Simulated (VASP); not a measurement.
Wanted: the native input for a VASP 6.6.1 run.

```yaml
Task: single point
Functional: PBEsol
Potentials_or_basis: VASP PAW PBE potentials, release 64 (Ge_d, C, N)
Cutoff: 600 eV
k_mesh: 6 × 6 × 6
Occupations: gaussian, width 0.05 eV
Spin: no spin polarisation
Dipole_correction: no
Further_INCAR_settings: ALGO = Normal; EDIFF = 1e-06; NBANDS = 22
```

The structure of GeCN2 lies in POSCAR:

```
GeCN2
1.0
    1.7937903700      1.0356453500      5.0203963542
   -1.7937903700      1.0356453500      5.0203963542
    0.0000000000     -2.0712907100      5.0203963542
Ge C N
1 1 2
Direct
    0.0000000000      0.0000000000      0.0000000000
    0.5000000000      0.5000000000      0.5000000000
    0.4160956000      0.4160956000      0.4160956000
    0.5839044000      0.5839044000      0.5839044000
```

The input as run:

INCAR

```
SYSTEM = GeCN2
PREC = Accurate
ENCUT = 600
EDIFF = 1E-6
ISMEAR = 0
SIGMA = 0.05
LREAL = .False.
LASPH = .True.
NELM = 120
ALGO = Normal
ISIF = 2
LWAVE = .False.
LCHARG = .False.
GGA = PS
NBANDS = 22
GGA_COMPAT = .False.
```

KPOINTS

```
Automatic mesh
0
Gamma
  6 6 6
  0 0 0
```

Potentials or basis: VASP PAW PBE potentials, release 64 (Ge_d, C, N).

Command:

```bash
$ cat potpaw_PBE.64/Ge_d/POTCAR potpaw_PBE.64/C/POTCAR potpaw_PBE.64/N/POTCAR > POTCAR
$ mpirun -np 1 vasp_std > vasp.out
```

Results of the run:

```json
{
 "Pressure": "-8.6 GPa",
 "Largest force": "1.488 eV/Å",
 "Band gap on the k mesh": "1.08 eV (least direct gap 1.94 eV)"
}
```

Caveat: the stress differs along the axes, from -18 to -4 GPa; the PAW data sets were made with another functional, which shifts forces and pressure a little.

It took 84 s on 1 thread of Intel Xeon 8481C, with other jobs on the host, peak memory 0.35 GiB.
